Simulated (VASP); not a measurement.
# MnS (F-43m) in VASP: a series of runs

Runs on MnS. Level: PBEsol+U. Tasks: single point, relaxation of cell and atoms.

Everything below comes from runs of VASP 6.6.1. Logs are shortened: lines on timing, memory, paths and dates and some standing lists are left out, and cuts for length are marked.

### 1 The cell of the first run

It takes space group F-43m (No. 216, cubic). Conventional cell: a = 5.423 Å, b = 5.423 Å, c = 5.423 Å, α = 90.00°, β = 90.00°, γ = 90.00°. Within 3.1 Å of Mn (site symmetry -43m) lie 4 S at 2.35 Å. S (site symmetry -43m) has 4 Mn at 2.35 Å within 3.1 Å.

### 2 Single point, PBEsol+U, collinear spin, ferromagnetic start

The input, INCAR:

```
SYSTEM = MnS
PREC = Accurate
ENCUT = 500
EDIFF = 1E-6
ISMEAR = 1
SIGMA = 0.0475
LREAL = .False.
LASPH = .True.
NELM = 200
ALGO = Normal
ISIF = 2
LWAVE = .False.
LCHARG = .False.
ISPIN = 2
MAGMOM = 4 0
LORBIT = 11
LMAXMIX = 4
LDAU = .True.
LDAUTYPE = 2
LDAUL = 2 -1
LDAUU = 3 0
LDAUJ = 0 0
LDAUPRINT = 1
GGA = PS
NBANDS = 20
GGA_COMPAT = .False.
```

The input, KPOINTS:

```
regular mesh
0
Gamma
  8 8 8
  0 0 0
```

The input, POSCAR:

```
MnS
1.0
    0.0000000000      2.7113463407      2.7113463407
    2.7113463407      0.0000000000      2.7113463407
    2.7113463407      2.7113463407      0.0000000000
Mn S
1 1
Direct
    0.0000000000      0.0000000000      0.0000000000
    0.2500000000      0.2500000000      0.2500000000
```

Potentials or basis: VASP PAW PBE potentials, release 64 (Mn_pv, S).

Launch:

```console
$ cat potpaw_PBE.64/Mn_pv/POTCAR potpaw_PBE.64/S/POTCAR > POTCAR
$ mpirun -np 1 vasp_std > vasp.out
```

OUTCAR:

```text
SYSTEM = MnS
   PREC = Accurate
   ENCUT = 500
   EDIFF = 1E-6
   ISMEAR = 1
   LREAL = .False.
   LASPH = .True.
   NELM = 200
   ISIF = 2
   ISPIN = 2
   LORBIT = 11
   GGA = PS

 ion  position               nearest neighbor table
   1  0.000  0.000  0.000-   2 2.35   2 2.35   2 2.35   2 2.35
   2  0.250  0.250  0.250-   1 2.35   1 2.35   1 2.35   1 2.35

  LATTYP: Found a face centered cubic cell.
 ALAT       =     5.4226926814

  Lattice vectors:

 A1 = (   0.0000000000,   2.7113463407,   2.7113463407)
 A2 = (   2.7113463407,   0.0000000000,   2.7113463407)
 A3 = (   2.7113463407,   2.7113463407,   0.0000000000)

Analysis of symmetry for initial positions (statically):
=====================================================================
 Subroutine PRICEL returns:
 Original cell was already a primitive cell.

 Routine SETGRP: Setting up the symmetry group for a
 face centered cubic supercell.

 Subroutine GETGRP returns: Found 24 space group operations
 (whereof 24 operations were pure point group operations)
 out of a pool of 48 trial point group operations.

The static configuration has the point symmetry T_d .

Analysis of symmetry for dynamics (positions and initial velocities):
=====================================================================
 Subroutine PRICEL returns:
 Original cell was already a primitive cell.

 Routine SETGRP: Setting up the symmetry group for a
 face centered cubic supercell.

 Subroutine GETGRP returns: Found 24 space group operations
 (whereof 24 operations were pure point group operations)
 out of a pool of 48 trial point group operations.

The dynamic configuration has the point symmetry T_d .

Analysis of structural, dynamic, and magnetic symmetry:
=====================================================================
 Subroutine PRICEL returns:
 Original cell was already a primitive cell.

[... 172 lines left out ...]
  o =  0.0228  v =  0.0000  0.0000  0.0000  0.0000  0.0000  0.0000  0.0000  0.9981  0.0000 -0.0623      0.0000  0.0000  0.0000  0.0000  0.0000  0.0000  0.0000  0.0000  0.0000  0.0000
  o =  0.0787  v =  0.0000  0.0000  0.0000  0.0000  0.0000  0.0000  0.9979  0.0000 -0.0643 -0.0000      0.0000  0.0000  0.0000  0.0000  0.0000  0.0000  0.0000  0.0000  0.0000  0.0000
  o =  0.0787  v =  0.0000  0.0000  0.0000  0.0000  0.0000  0.0000  0.0643 -0.0000  0.9979  0.0000      0.0000  0.0000  0.0000  0.0000  0.0000  0.0000  0.0000  0.0000  0.0000  0.0000
  o =  0.0787  v =  0.0000  0.0000  0.0000  0.0000  0.0000  1.0000  0.0000  0.0000  0.0000  0.0000      0.0000  0.0000  0.0000  0.0000  0.0000  0.0000  0.0000  0.0000  0.0000  0.0000
  o =  0.9262  v =  0.0000 -0.0000 -0.9994 -0.0000 -0.0360  0.0000  0.0000  0.0000  0.0000  0.0000      0.0000  0.0000  0.0000  0.0000  0.0000  0.0000  0.0000  0.0000  0.0000  0.0000
  o =  0.9262  v =  0.0000 -0.0000  0.0360 -0.0000 -0.9994  0.0000  0.0000  0.0000  0.0000  0.0000      0.0000  0.0000  0.0000  0.0000  0.0000  0.0000  0.0000  0.0000  0.0000  0.0000
  o =  0.9327  v =  0.0000 -0.9991  0.0000 -0.0418  0.0000  0.0000  0.0000  0.0000  0.0000  0.0000      0.0000  0.0000  0.0000  0.0000  0.0000  0.0000  0.0000  0.0000  0.0000  0.0000
  o =  0.9327  v =  1.0000  0.0000  0.0000  0.0000  0.0000  0.0000  0.0000  0.0000  0.0000  0.0000      0.0000  0.0000  0.0000  0.0000  0.0000  0.0000  0.0000  0.0000  0.0000  0.0000
  o =  0.9327  v =  0.0000 -0.0418 -0.0000  0.9991 -0.0000  0.0000  0.0000  0.0000  0.0000  0.0000      0.0000  0.0000  0.0000  0.0000  0.0000  0.0000  0.0000  0.0000  0.0000  0.0000

 number of electron      19.0000004 magnetization       5.0004259

 Free energy of the ion-electron system (eV)
  ---------------------------------------------------
  ext. energy  EPLUGINS =         0.00000000
  ---------------------------------------------------
  free energy    TOTEN  =       -13.69242218 eV

  energy without entropy =      -13.69245684  energy(sigma->0) =      -13.69243373

 E-fermi :   5.5123     XC(G=0):  -9.9394

 val. band max:        5.4568806769   @ k =   0.0000   0.0000   0.0000
 cond. band min:       5.5676527511   @ k =   0.5000   0.5000   0.0000
 fundamental gap:      0.1107720742
 Fermi energy:         5.5122669153

 spin component 1

 k-point     1 :       0.0000    0.0000    0.0000
  band No.  band energies     occupation
      1     -45.3533      1.00000
      2     -45.3533      1.00000
      3     -45.3533      1.00000
      4      -8.9636      1.00000
      5      -0.6781      1.00000
      6      -0.6781      1.00000
[... 1097 lines left out ...]
     19      19.4899      0.00000
     20      21.1199      0.00000

 [... further k-points ...]

------------------------ aborting loop because EDIFF is reached ----------------------------------------

  FORCE on cell =-STRESS in cart. coord.  units (eV):
  Direction    XX          YY          ZZ          XY          YZ          ZX
  --------------------------------------------------------------------------------------
  -------------------------------------------------------------------------------------
  Total        2.4784116      2.4784116      2.4784116     -0.0000000     -0.0000000      0.0000000
  in kB       99.6091020     99.6091020     99.6091020     -0.0000000     -0.0000000      0.0000000
  external PRESSURE =      99.6091020 kB  Pullay stress =       0.0000000 kB

 VOLUME and BASIS-vectors are now :
 -----------------------------------------------------------------------------
  energy-cutoff  :      500.00
  volume of cell :       39.86
      direct lattice vectors                 reciprocal lattice vectors
     0.000000000  2.711346341  2.711346341    -0.184410229  0.184410229  0.184410229
     2.711346341  0.000000000  2.711346341     0.184410229 -0.184410229  0.184410229
     2.711346341  2.711346341  0.000000000     0.184410229  0.184410229 -0.184410229

 POSITION                                       TOTAL-FORCE (eV/Angst)
 -----------------------------------------------------------------------------------
      0.00000      0.00000      0.00000         0.000000      0.000000      0.000000
      1.35567      1.35567      1.35567        -0.000000     -0.000000     -0.000000
 -----------------------------------------------------------------------------------
    total drift:                               -0.000000     -0.000000     -0.000000

  FREE ENERGIE OF THE ION-ELECTRON SYSTEM (eV)
  ---------------------------------------------------
  free  energy   TOTEN  =       -13.6924221788 eV

  energy  without entropy=      -13.6924568368  energy(sigma->0) =      -13.69243373

 total charge

# of ion       s       p       d       tot
------------------------------------------
    1        0.291   6.267   4.911  11.469
    2        1.308   2.503   0.000   3.811
--------------------------------------------------
tot          1.599   8.770   4.911  15.280

 magnetization (x)

# of ion       s       p       d       tot
------------------------------------------
    1        0.049   0.076   4.359   4.484
    2        0.007   0.050   0.000   0.057
--------------------------------------------------
tot          0.055   0.126   4.359   4.541
```

OSZICAR:

```text
N       E                     dE             d eps       ncg     rms          rms(c)
DAV:   1     0.153159059048E+03    0.15316E+03   -0.10018E+04  2336   0.928E+02
DAV:   2    -0.570893597479E+01   -0.15887E+03   -0.14982E+03  2416   0.274E+02
DAV:   3    -0.136282735962E+02   -0.79193E+01   -0.78290E+01  2672   0.674E+01
DAV:   4    -0.137292044570E+02   -0.10093E+00   -0.10087E+00  2628   0.781E+00
DAV:   5    -0.137308348995E+02   -0.16304E-02   -0.16304E-02  2660   0.104E+00    0.118E+01
DAV:   6    -0.135553727658E+02    0.17546E+00   -0.73684E+00  2556   0.313E+01    0.137E+01
DAV:   7    -0.136930436631E+02   -0.13767E+00   -0.83592E-01  2532   0.946E+00    0.780E+00
DAV:   8    -0.136969537242E+02   -0.39101E-02   -0.87064E-02  2672   0.283E+00    0.399E+00
DAV:   9    -0.136916708895E+02    0.52828E-02   -0.24363E-02  2504   0.131E+00    0.455E-01
DAV:  10    -0.136922819388E+02   -0.61105E-03   -0.78017E-03  2524   0.971E-01    0.217E-01
DAV:  11    -0.136923689179E+02   -0.86979E-04   -0.44543E-04  2628   0.189E-01    0.110E-01
DAV:  12    -0.136923962970E+02   -0.27379E-04   -0.83853E-05  2668   0.700E-02    0.787E-02
DAV:  13    -0.136924142789E+02   -0.17982E-04   -0.14140E-05  2608   0.323E-02    0.406E-02
DAV:  14    -0.136924225145E+02   -0.82356E-05   -0.70799E-06  2528   0.198E-02    0.108E-02
DAV:  15    -0.136924221788E+02    0.33566E-06   -0.14494E-06  2388   0.889E-03
   1 F= -.13692422E+02 E0= -.13692434E+02  d E =0.346580E-04  mag=     5.0004
```

Wall time 47 s (1 thread of Intel Xeon (Emerald Rapids), shared host); peak memory 0.19 GiB.

Results:

| Property | Result |
| --- | --- |
| Free energy | -13.6924 eV |
| Pressure | 10.0 GPa |
| Band gap on the k mesh | 0.11 eV (least direct gap 1.11 eV) |
| Net moment | 5.00 μB per cell |
| Site moments | Mn +4.48; S +0.06 μB |
| Valence electrons inside the program's atomic spheres | Mn 11.47; S 3.81 |

Eigenvalues of the final occupation matrices:
| site | spin | trace | eigenvalues |
| --- | --- | --- | --- |
| site 1 d | 1 | 4.65 | 0.93 0.93 0.93 0.93 0.93 |
| site 1 d | 2 | 0.28 | 0.02 0.02 0.08 0.08 0.08 |

Caveat: the cell stands under pressure; the PAW data sets were made with another functional, which shifts forces and pressure a little; a cell with one magnetic atom can't hold antiferromagnetic order, which such compounds often take. A k mesh can miss the band edges.

### 3 Relaxation of cell and atoms, PBEsol+U, collinear spin, ferromagnetic start, target pressure 10 GPa, at which the enthalpy is minimised

This run uses another cell than the first one, of 21.95 Å³/atom.

The input, INCAR:

```
SYSTEM = MnS
PREC     = Accurate       ! precision mode
ENCUT    = 500            ! plane-wave cutoff, eV
EDIFF    = 1E-7           ! SCF threshold, eV
ISMEAR   = 1              ! smearing method
SIGMA    = 0.0475         ! smearing width, eV
LREAL    = .FALSE.        ! projectors in reciprocal space
LASPH    = .TRUE.         ! aspherical terms in the spheres
NELM     = 200            ! most SCF steps
ALGO     = Normal         ! electronic algorithm
ISIF     = 3              ! what is computed and relaxed
LWAVE    = .FALSE.        ! write WAVECAR
LCHARG   = .FALSE.        ! write CHGCAR
ISPIN    = 2              ! spin polarisation
MAGMOM   = 4 0            ! initial moments
LORBIT   = 11             ! projections on sites
LMAXMIX  = 4              ! l up to which the mixer works
LDAU     = .TRUE.         ! DFT+U
LDAUTYPE = 2            
LDAUL    = 2 -1           ! shell
LDAUU    = 3 0            ! U, eV
LDAUJ    = 0 0          
LDAUPRINT= 1            
GGA      = PS             ! functional
IBRION   = 2              ! ionic algorithm
NSW      = 100            ! ionic steps
EDIFFG   = -0.005         ! ionic threshold
PSTRESS  = 100.0        
GGA_COMPAT= .FALSE.      
NELMIN   = 4
```

The input, KPOINTS:

```
Automatic mesh
0
G
  8 8 8
  0 0 0
```

The input, POSCAR:

```
MnS
1.0
    0.0000000000      2.8000000000      2.8000000000
    2.8000000000      0.0000000000      2.8000000000
    2.8000000000      2.8000000000      0.0000000000
Mn S
1 1
Direct
    0.0000000000      0.0000000000      0.0000000000
    0.2500000000      0.2500000000      0.2500000000
```

Potentials or basis: VASP PAW PBE potentials, release 64 (Mn_pv, S).

Launch:

```console
$ cat potpaw_PBE.64/Mn_pv/POTCAR potpaw_PBE.64/S/POTCAR > POTCAR
$ mpirun -np 1 vasp_std > vasp.out
```

OUTCAR:

```text
SYSTEM = MnS
   PREC = Accurate
   ENCUT = 500
   EDIFF = 1E-7
   ISMEAR = 1
   LREAL = .FALSE.
   LASPH = .TRUE.
   NELM = 200
   ISIF = 3
   ISPIN = 2
   LORBIT = 11
   GGA = PS
   IBRION = 2
   NSW = 100
   EDIFFG = -0.005
   PSTRESS = 100.0
   NELMIN = 4

 ion  position               nearest neighbor table
   1  0.000  0.000  0.000-   2 2.42   2 2.42   2 2.42   2 2.42
   2  0.250  0.250  0.250-   1 2.42   1 2.42   1 2.42   1 2.42

  LATTYP: Found a face centered cubic cell.
 ALAT       =     5.6000000000

  Lattice vectors:

 A1 = (   0.0000000000,   2.8000000000,   2.8000000000)
 A2 = (   2.8000000000,   0.0000000000,   2.8000000000)
[... 2135 lines left out ...]
  o =  0.9327  v =  0.0000  0.8327 -0.0000 -0.5537 -0.0000  0.0000  0.0000  0.0000  0.0000  0.0000      0.0000  0.0000  0.0000  0.0000  0.0000  0.0000  0.0000  0.0000  0.0000  0.0000

--------------------------------------- Ionic step        5  -------------------------------------------

 number of electron      19.0000014 magnetization       5.0004156

 Free energy of the ion-electron system (eV)
  ---------------------------------------------------
  ext. energy  EPLUGINS =         0.00000000
  ---------------------------------------------------
  free energy    TOTEN  =       -13.69520655 eV

  energy without entropy =      -13.69524157  energy(sigma->0) =      -13.69521822

 E-fermi :   5.5071     XC(G=0):  -9.9366

 val. band max:        5.4494731223   @ k =   0.0000   0.0000   0.0000
 cond. band min:       5.5646393591   @ k =   0.5000   0.5000   0.0000
 fundamental gap:      0.1151662369
 Fermi energy:         5.5070571910
[... 903 lines left out ...]
  energy  without entropy=      -13.6952415669  energy(sigma->0) =      -13.69521822

  enthalpy is  TOTEN    =       -11.2057098530 eV   P V=        2.4894966931

 reached required accuracy - stopping structural energy minimisation

 total charge

# of ion       s       p       d       tot
------------------------------------------
    1        0.291   6.267   4.911  11.469
    2        1.308   2.502   0.000   3.810
--------------------------------------------------
tot          1.599   8.769   4.911  15.279

 magnetization (x)

# of ion       s       p       d       tot
------------------------------------------
    1        0.049   0.076   4.360   4.484
    2        0.007   0.050   0.000   0.057
--------------------------------------------------
tot          0.055   0.126   4.360   4.541
```

Wall time 3.5 min (1 thread of Intel Xeon (Emerald Rapids), shared host); peak memory 0.2 GiB.

Results:

```yaml
Free_energy: -13.6952 eV
Relaxed_volume: 19.94 Å³/atom
Relaxed_cell: a = 3.835 Å, b = 3.835 Å, c = 3.835 Å, α = 60.00°, β = 60.00°, γ = 60.00°
Space_group_after_relaxing_to_0.1_Å: F-43m (No. 216)
Energy_change_on_relaxing_the_run_minimises_the_enthalpy: +68.7 meV/atom
Ionic_steps: 5
Pressure_after_relaxing: 10.0 GPa
Band_gap_on_the_k_mesh: 0.12 eV (least direct gap 1.11 eV)
Net_moment: 5.00 μB per cell
Site_moments: Mn +4.48; S +0.06 μB
Valence_electrons_inside_the_program's_atomic_spheres: Mn 11.47; S 3.81
```

Step by step:
| step | energy change (eV) | largest force (eV/Å) | pressure (GPa) | volume (Å³) |
| --- | --- | --- | --- | --- |
| 1 | 0.0000 | 0.0000 | 1.64 | 43.90 |
| 2 | 0.3832 | 0.0000 | 16.88 | 37.02 |
| 3 | 0.1348 | 0.0000 | 9.86 | 39.93 |
| 4 | 0.1396 | 0.0000 | 10.05 | 39.85 |
| 5 | 0.1373 | 0.0000 | 9.98 | 39.89 |

Final structure:
```yaml
crystal:
  lattice:
    - [0.00000, 2.71184, 2.71184]
    - [2.71184, 0.00000, 2.71184]
    - [2.71184, 2.71184, 0.00000]
  atoms:
    - { symbol: Mn, position: [0.00000, 0.00000, 0.00000] }
    - { symbol: S, position: [0.25000, 0.25000, 0.25000] }
```

Levels at points of the mesh, in eV from the valence-band top:
Spin up:
```
           k point  band 9  band 10  band 11  band 12  band 13  band 14  band 15
(0.00, 0.00, 0.00)   -4.63     0.00     0.00     0.00     1.11     5.82     5.82
(0.50, 0.00, 0.00)   -4.52    -4.24    -1.15    -1.15     3.01     6.16     6.16
(0.50, 0.50, 0.00)   -4.40    -3.74    -2.87    -2.87     2.38     4.17     9.72
```
Spin down:
```csv
k point,band 4,band 5,band 6,band 7,band 8,band 9,band 10,band 11
"(0.00, 0.00, 0.00)",-14.06,-3.33,-3.33,-3.33,1.79,1.79,2.07,4.20
"(0.50, 0.00, 0.00)",-13.23,-5.70,-3.29,-3.29,1.65,1.93,1.93,2.95
"(0.50, 0.50, 0.00)",-12.96,-5.53,-3.53,-3.53,0.12,1.50,2.29,2.29
```

Eigenvalues of the final occupation matrices:
```
    site  spin  trace               eigenvalues
site 1 d     1   4.65  0.93 0.93 0.93 0.93 0.93
site 1 d     2   0.28  0.02 0.02 0.08 0.08 0.08
```

Caveat: the cell is relaxed towards a set pressure, so the run minimises the enthalpy, not the energy; the PAW data sets were made with another functional, which shifts forces and pressure a little; a cell with one magnetic atom can't hold antiferromagnetic order, which such compounds often take. The state reached can hang on the start; a lower one may exist.
